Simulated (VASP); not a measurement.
# Ge in VASP: single point with PBE+D3(BJ)

Aim: the single point of Ge with PBE+D3(BJ).

Program: VASP 6.6.1. These are calculated values, not measurements. Logs are shortened: lines on timing, memory, paths and dates and some standing lists are left out, and cuts for length are marked.

## 1. The cell of the first run

The cell holds a slab with vacuum, 2 atoms: a = 3.947 Å, b = 3.947 Å, c = 24.080 Å, α = 90.00°, β = 90.00°, γ = 120.00°.

## 2. Single point, PBE+D3(BJ)

The input, INCAR:

```
ALGO = Normal
DIPOL = 0.5 0.5 0.667
EDIFF = 1E-6
ENCUT = 410
GGA = PE
GGA_COMPAT = False
IDIPOL = 3
ISIF = 2
ISMEAR = 0
IVDW = 12
LASPH = True
LCHARG = False
LDIPOL = True
LREAL = False
LWAVE = False
NBANDS = 21
NELM = 120
NELMDL = -8
PREC = Accurate
SIGMA = 0.04
```

The input, KPOINTS:

```
k-points
0
Gamma
  12 12 1
```

The input, POSCAR:

```
Ge
1.0
    3.9474320156      0.0000000000      0.0000000000
   -1.9737160078      3.4185764052      0.0000000000
    0.0000000000      0.0000000000     24.0800000000
Ge
2
Direct
    0.3333333333      0.6666666667      0.6523336970
    0.0000000000      0.0000000000      0.6821260913
```

Potentials or basis: VASP PAW PBE potentials, release 64 (Ge_d).

The run is started by

```bash
$ cat potpaw_PBE.64/Ge_d/POTCAR > POTCAR
$ mpirun -np 1 vasp_std > vasp.out
```

OUTCAR:

```text
EDIFF = 1E-6
   ENCUT = 410
   GGA = PE
   ISIF = 2
   ISMEAR = 0
   IVDW = 12
   LASPH = True
   LREAL = False
   NELM = 120
   NELMDL = -8
   PREC = Accurate
 IVDW          = 12

 ion  position               nearest neighbor table
   1  0.333  0.667  0.652-   2 2.39   2 2.39   2 2.39
   2  0.000  0.000  0.682-   1 2.39   1 2.39   1 2.39

  LATTYP: Found a hexagonal cell.
 ALAT       =     3.9474320156
 C/A-ratio  =     6.1001683892

  Lattice vectors:

 A1 = (   3.9474320156,   0.0000000000,   0.0000000000)
 A2 = (  -1.9737160078,   3.4185764052,   0.0000000000)
 A3 = (   0.0000000000,   0.0000000000,  24.0800000000)

Analysis of symmetry for initial positions (statically):
=====================================================================
 Subroutine PRICEL returns:
 Original cell was already a primitive cell.

 Routine SETGRP: Setting up the symmetry group for a
 hexagonal supercell.

 Subroutine GETGRP returns: Found 12 space group operations
 (whereof  6 operations were pure point group operations)
 out of a pool of 24 trial point group operations.

The static configuration has the point symmetry C_3v.
 The point group associated with its full space group is D_3d.

Analysis of symmetry for dynamics (positions and initial velocities):
=====================================================================
 Subroutine PRICEL returns:
 Original cell was already a primitive cell.

 Routine SETGRP: Setting up the symmetry group for a
 hexagonal supercell.

 Subroutine GETGRP returns: Found 12 space group operations
 (whereof  6 operations were pure point group operations)
 out of a pool of 24 trial point group operations.

The dynamic configuration has the point symmetry C_3v.
 The point group associated with its full space group is D_3d.

 Subroutine INISYM returns: Found 12 space group operations
 (whereof  6 operations are pure point group operations),
 and found     1 'primitive' translations

----------------------------------------------------------------------------------------

                                     Primitive cell

  volume of cell :     324.9499

  direct lattice vectors                    reciprocal lattice vectors
     3.947432016  0.000000000  0.000000000     0.253329252  0.146259712  0.000000000
    -1.973716008  3.418576405  0.000000000     0.000000000  0.292519424  0.000000000
     0.000000000  0.000000000 24.080000000     0.000000000  0.000000000  0.041528239

  length of vectors
     3.947432016  3.947432016 24.080000000     0.292519424  0.292519424  0.041528239

  position of ions in fractional coordinates (direct lattice)
     0.333333333  0.666666667  0.652333697
     0.000000000  0.000000000  0.682126091

  ion indices of the primitive-cell ions
   primitive index   ion index
                 1           1
                 2           2

----------------------------------------------------------------------------------------

 KPOINTS: k-points

Automatic generation of k-mesh.
 Grid dimensions read from file:
 generate k-points for:   12   12    1

 Generating k-lattice:

  Cartesian coordinates                     Fractional coordinates (reciprocal lattice)
     0.021110771  0.012188309  0.000000000     0.083333333  0.000000000  0.000000000
     0.000000000  0.024376619  0.000000000     0.000000000  0.083333333  0.000000000
     0.000000000  0.000000000  0.041528239     0.000000000  0.000000000  1.000000000

  Length of vectors
     0.024376619  0.024376619  0.041528239

  Shift w.r.t. Gamma in fractional coordinates (k-lattice)
     0.000000000  0.000000000  0.000000000

 Subroutine IBZKPT returns following result:
 ===========================================

 Found     19 irreducible k-points:

 Following reciprocal coordinates:
            Coordinates               Weight
  0.000000  0.000000  0.000000      1.000000
  0.083333  0.000000  0.000000      6.000000
  0.166667 -0.000000  0.000000      6.000000
  0.250000  0.000000  0.000000      6.000000
  0.333333 -0.000000  0.000000      6.000000
  0.416667  0.000000  0.000000      6.000000
[... 11 lines left out ...]
  0.333333  0.250000  0.000000     12.000000
  0.333333  0.333333  0.000000      2.000000
   k-points           NKPTS =     19   k-points in BZ     NKDIM =     19   number of bands    NBANDS=     21
   number of dos      NEDOS =    301   number of ions     NIONS =      2
   total plane-waves  NPLWV = 125440
   dimension x,y,z NGX =    28 NGY =   28 NGZ =  160
   dimension x,y,z NGXF=    56 NGYF=   56 NGZF=  320
   ions per type =               2
   NGX,Y,Z   is equivalent  to a cutoff of  11.79, 11.79, 11.05 a.u.
   NGXF,Y,Z  is equivalent  to a cutoff of  23.58, 23.58, 22.09 a.u.
 SYSTEM =  unknown system
   PREC   = accura    normal or accurate (medium, high low for compatibility)
   ISTART =      0    job   : 0-new  1-cont  2-samecut
   ICHARG =      2    charge: 1-file 2-atom 10-const
   ISPIN  =      1    spin polarized calculation?
   LNONCOLLINEAR =      F non collinear calculations
   LSORBIT =      F    spin-orbit coupling
   LASPH  =      T    aspherical Exc in radial PAW
   ENCUT  =  410.0 eV  30.13 Ry    5.49 a.u.   6.52  6.52 39.76*2*pi/ulx,y,z
   NELM   =    120;   NELMIN=  2; NELMDL= -8     # of ELM steps
   EDIFF  = 0.1E-05   stopping-criterion for ELM
   LREAL  =      F    real-space projection
   EDIFFG = 0.1E-04   stopping-criterion for IOM
   NSW    =      0    number of steps for IOM
   IBRION =     -1    ionic relax: 0-MD 1-quasi-New 2-CG
   NFREE  =      0    steps in history (QN), initial steepest desc. (CG)
   ISIF   =      2    stress and relaxation
   ISYM   =      2    0-nonsym 1-usesym 2-fastsym
   POTIM  = 0.5000    time-step for ionic-motion
   TEBEG  =    0.0;   TEEND  =   0.0 temperature during run
   PSTRESS=    0.0 pullay stress
   NELECT =      28.0000    total number of electrons
   NUPDOWN=      -1.0000    fix difference up-down
   EMIN   =  10.00;   EMAX   =-10.00  energy-range for DOS
   EFERMI =   0.00;   METHOD = LEGACY
   ISMEAR =     0;   SIGMA  =   0.04  broadening in eV -4-tet -1-fermi 0-gaus
   EFERMI_NEDOS =   21; number of points for ismear=-14 and -15
   IALGO  =     38    algorithm
   IMIX   =      4    mixing-type and parameters
     AMIX     =   0.40;   BMIX     =  1.00
     AMIX_MAG =   1.60;   BMIX_MAG =  1.00
  volume/ion in A,a.u.               =     162.47      1096.44
  Fermi-wavevector in a.u.,A,eV,Ry     =   0.723084  1.366430  7.113811  0.522850
  Thomas-Fermi vector in A             =   1.813211
   LORBIT       =      0    0 simple, 1 ext, 2 COOP (PROOUT), +10 PAW based schemes
   GGA     = PE    functional components
   LHFCALC =     F    Hartree Fock is set to
   AEXX    =    0.0000 exact exchange contribution
   IVDW    =    12    specifies the selected vdW correction
   LEPSILON=     F    determine dielectric tensor
   LRPA    =     F    only Hartree local field effects (RPA)
 non-spin polarized calculation
 Gauss-broadening in eV      SIGMA  =   0.04
  energy-cutoff  :      410.00
  volume of cell :      324.95
 maximum number of plane-waves:      6223
 NGX is ok and might be reduce to    28

 dipolmoment           0.000000      0.000000     -0.000008 electrons x Angstroem

 number of electron      28.0000008 magnetization

 dipolmoment           0.000000      0.000000      0.000003 electrons x Angstroem

 Free energy of the ion-electron system (eV)
  ---------------------------------------------------
  ext. energy  EPLUGINS =         0.00000000
  ---------------------------------------------------
  free energy    TOTEN  =        -8.04401721 eV

  energy without entropy =       -8.04339034  energy(sigma->0) =       -8.04370377

 E-fermi :  -3.1947     XC(G=0):  -1.9406

 val. band max:       -3.1946745039   @ k =   0.3333   0.3333   0.0000
 cond. band min:      -3.1946676742   @ k =   0.3333   0.3333   0.0000
 fundamental gap:      0.0000068296
 Fermi energy:        -3.1946710891

 k-point     1 :       0.0000    0.0000    0.0000
  band No.  band energies     occupation
      1     -27.6260      2.00000
      2     -27.6260      2.00000
      3     -27.5627      2.00000
      4     -27.5627      2.00000
      5     -27.5480      2.00000
      6     -27.4910      2.00000
[... 13 lines left out ...]
     20       1.2616      0.00000
     21       1.8027      0.00000

 k-point     2 :       0.0833    0.0000    0.0000
  band No.  band energies     occupation
      1     -27.6295      2.00000
      2     -27.6285      2.00000
      3     -27.5677      2.00000
      4     -27.5582      2.00000
      5     -27.5406      2.00000
      6     -27.4862      2.00000
[... 13 lines left out ...]
     20       1.3481      0.00000
     21       1.8669      0.00000

 k-point     3 :       0.1667   -0.0000    0.0000
  band No.  band energies     occupation
      1     -27.6363      2.00000
      2     -27.6338      2.00000
      3     -27.5767      2.00000
      4     -27.5477      2.00000
      5     -27.5288      2.00000
      6     -27.4721      2.00000
[... 13 lines left out ...]
     20       2.0212      0.00000
     21       2.0675      0.00000
[... 337 lines left out ...]
 k-point    18 :       0.3333    0.2500    0.0000
  band No.  band energies     occupation
      1     -27.6641      2.00000
      2     -27.6263      2.00000
      3     -27.6185      2.00000
      4     -27.5115      2.00000
      5     -27.4666      2.00000
      6     -27.4397      2.00000
[... 13 lines left out ...]
     20       4.1571      0.00000
     21       4.3645      0.00000

 k-point    19 :       0.3333    0.3333    0.0000
  band No.  band energies     occupation
      1     -27.6668      2.00000
      2     -27.6226      2.00000
      3     -27.6226      2.00000
      4     -27.5080      2.00000
      5     -27.4478      2.00000
      6     -27.4417      2.00000
[... 13 lines left out ...]
     20       3.9094      0.00000
     21       4.0833      0.00000

------------------------ aborting loop because EDIFF is reached ----------------------------------------

 vacuum level on the upper side and lower side of the slab       (xc-potential included)        -0.007        -0.007

 Edisp (eV)   -0.32023

 E8    (eV) :    -0.1533

  FORCE on cell =-STRESS in cart. coord.  units (eV):
  Direction    XX          YY          ZZ          XY          YZ          ZX
  --------------------------------------------------------------------------------------
  -------------------------------------------------------------------------------------
  Total       0.97717     0.97717    -0.12037    -0.00000     0.00000     0.00000
  in kB       4.81797     4.81797    -0.59347    -0.00000     0.00000     0.00000
  external pressure =        3.01 kB  Pullay stress =        0.00 kB

 VOLUME and BASIS-vectors are now :
 -----------------------------------------------------------------------------
  energy-cutoff  :      410.00
  volume of cell :      324.95
      direct lattice vectors                 reciprocal lattice vectors
     3.947432016  0.000000000  0.000000000     0.253329252  0.146259712  0.000000000
    -1.973716008  3.418576405  0.000000000     0.000000000  0.292519424  0.000000000
     0.000000000  0.000000000 24.080000000     0.000000000  0.000000000  0.041528239

 POSITION                                       TOTAL-FORCE (eV/Angst)
 -----------------------------------------------------------------------------------
     -0.00000      2.27905     15.70820         0.000000      0.000000      0.014097
      0.00000      0.00000     16.42560        -0.000000      0.000000     -0.014097
 -----------------------------------------------------------------------------------
    total drift:                               -0.000001      0.000001      0.000449

  FREE ENERGIE OF THE ION-ELECTRON SYSTEM (eV)
  ---------------------------------------------------
  free  energy   TOTEN  =        -8.3642434515 eV

  energy  without entropy=       -8.3636165742  energy(sigma->0) =       -8.36393001

 vacuum level on the upper side and lower side of the slab         1.252         1.252
```

It took 2.6 min on 1 thread of Intel Xeon 8481C, shared host; peak memory 0.37 GiB.

Results:

```
Free energy                : -8.3642 eV
Largest force              : 0.014 eV/Å
Band gap on the k mesh     : zero (filled and empty bands touch)
Dispersion energy per atom : -0.160 eV
```

Forces on the atoms (eV/Å):
```
Ge   0.000  0.000  0.014
Ge   0.000  0.000 -0.014
```
